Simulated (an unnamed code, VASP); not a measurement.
## SiC in VASP and in the unnamed code

```
Si C
1.0
     0.04076    2.17400    2.17400
     2.21476    0.00000    2.21476
     2.17400    2.17400    0.04076
Si C
1 1
Cartesian
  0.0000 0.0000 0.0000
  3.3221 3.2610 3.3221
```

Change from the starting cell: strain +0.0375 x Voigt [0, 0, 0, 0, 1, 0], atoms carried along.

Alike in both runs: task single point; functional r2SCAN; k mesh 12 × 12 × 12; occupations gaussian, width 0.05 eV; no spin polarisation.

|  | VASP | unnamed code |
| --- | --- | --- |
| version | VASP 6.6.1 | unnamed code |
| potentials or method | VASP PAW PBE potentials, release 64 (Si, C) | scalar-relativistic, plane waves, PAW |
| plane-wave cutoff (eV) | 520 | 500 |
| valence electrons in the cell | 8 | 8 |

|  | VASP | unnamed code | unnamed code less VASP |
| --- | --- | --- | --- |
| gap on the k mesh at the Fermi level (eV) | 1.55 | 1.54 | -0.010 |
| least direct gap on the mesh (eV) | 4.70 | 4.69 | -0.011 |
| pressure (GPa) | 1.6 | 1.7 | +0.18 |
| traceless stress, the component that is largest in VASP (GPa) | -10.88 | -10.84 | +0.045 |
| rms of the force components (eV/Å) | 0.172 | 0.173 | +0.0015 |

VASP's potentials were made for PBE, not for r2SCAN. Atom by atom the forces differ by 0.001 eV/Å (rms over components). The functional is the same, so the differences come from potentials, cutoffs and numerics.

Cost of the runs:

|  | VASP | unnamed code |
| --- | --- | --- |
| wall time | not given | 5.1 s |
| run on | 1 core | 1 thread |
| processor | AMD EPYC 7R43 (Zen 3) | Intel Xeon 6975P-C (Granite Rapids) |
| launch command | `mpirun -np 1 vasp_std > vasp.out` | `dft run input.yaml --threads 1 --pin off --max-ram 2560MiB --backend cpu --events-out ev --progress --plain --runs-dir out` |

Each run was timed once on a host shared with other jobs, which can slow it. A time includes anything else that the run computed. The unnamed code was a development build.
